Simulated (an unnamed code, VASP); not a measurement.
# NiO2 in VASP and in the unnamed code

File INCAR:

```
PREC = Accurate ; ENCUT = 520
EDIFF = 1E-6 ; ISMEAR = -1
SIGMA = 0.05 ; LREAL = False
LASPH = True ; NELM = 150
ALGO = Normal ; ISIF = 2
LWAVE = False ; LCHARG = False
ISPIN = 2 ; MAGMOM = 1 0 0
LORBIT = 11 ; LMAXMIX = 4
GGA = PS ; NBANDS = 22
```

File KPOINTS:

```
regular mesh
0
Gamma
  11 11 11
```

The input POSCAR:

```
NiO2
1.0
    1.4021288975      0.8095194964      6.9742947559
   -1.4021288975      0.8095194964      6.9742947559
    0.0000000000     -1.6190389928      6.9742947559
Ni O
1 2
Direct
    0.0000000000      0.0000000000      0.0000000000
    0.3787890000      0.3787890000      0.3787890000
    0.6212110000      0.6212110000      0.6212110000
```

File input.yaml:

```yaml
crystal:
  lattice:
    - [1.4021288975, 0.8095194964, 6.9742947559]
    - [-1.4021288975, 0.8095194964, 6.9742947559]
    - [0.0, -1.6190389928, 6.9742947559]
  atoms:
    - { symbol: Ni, position: [0.0, 0.0, 0.0], spin: 1.0 }
    - { symbol: O, position: [0.378789, 0.378789, 0.378789] }
    - { symbol: O, position: [0.621211, 0.621211, 0.621211] }
hamiltonian:
  xc: pbesol
  pseudopotentials: { kind: paw }
magnetization:
  spin_polarized: true
kpoints:
  mp_grid: { grid: [11, 11, 11] }
scf:
  occupations: { method: fermi_dirac, width: 0.05 }
output:
  forces: true
  stress: true
  eigenvalues: true
  write_density: true
  write_potential: true
  elf: true
  volumetric_format: npy
```

Alike in both runs: task single point; functional PBEsol; k mesh 11 × 11 × 11; occupations fermi-dirac, width 0.05 eV; collinear spin.

|  | VASP | unnamed code |
| --- | --- | --- |
| version | VASP 6.6.1 | unnamed code |
| potentials or method | VASP PAW PBE potentials, release 64 (Ni, O) | unnamed-code PAW |
| plane-wave cutoff (eV) | 520 | 420 |
| valence electrons in the cell | 22 | 30 |

The unnamed code gave:

```
gap on the k mesh at the Fermi level (eV)                     : 1.25
least direct gap on the mesh (eV)                             : 1.52
pressure (GPa)                                                : -3.8
traceless stress, the component that is largest in VASP (GPa) : 0.57
rms of the force components (eV/Å)                            : 0.237
net moment per atom (μB)                                      : 0.00
```

Question: What did VASP give for the same quantities?

Answer: gap on the k mesh at the Fermi level (eV): 1.24; least direct gap on the mesh (eV): 1.50; pressure (GPa): -3.4; traceless stress, the component that is largest in VASP (GPa): 0.39; rms of the force components (eV/Å): 0.207; net moment per atom (μB): 0.00.

VASP's potentials were made for PBE, not for PBEsol. Atom by atom the forces differ by 0.029 eV/Å (rms over components). VASP's potentials hold 22 valence electrons a cell and the unnamed code's 30, so a difference there can come from the potentials and not from the codes.

Noted on the unnamed code's run: odd divisions of the mesh miss points on the zone boundary, where band edges often lie, so the gap on the mesh can be too wide.

Time and hardware:

|  | VASP | unnamed code |
| --- | --- | --- |
| wall time | not given | 27 s |
| run on | 1 core | 1 thread |
| processor | virtual AMD Turin | Intel Xeon at 2.3 GHz |
| launch command | `mpirun -np 1 vasp_std > vasp.out` | `dft run input.yaml --threads 1 --pin off --max-ram 3584MiB --backend cpu --events-out ev --progress --plain --runs-dir out` |

Each time is that of a single run on a shared host, so it is rough. A time includes anything else that the run computed. The unnamed code was a development build. These times show the scale of the cost.
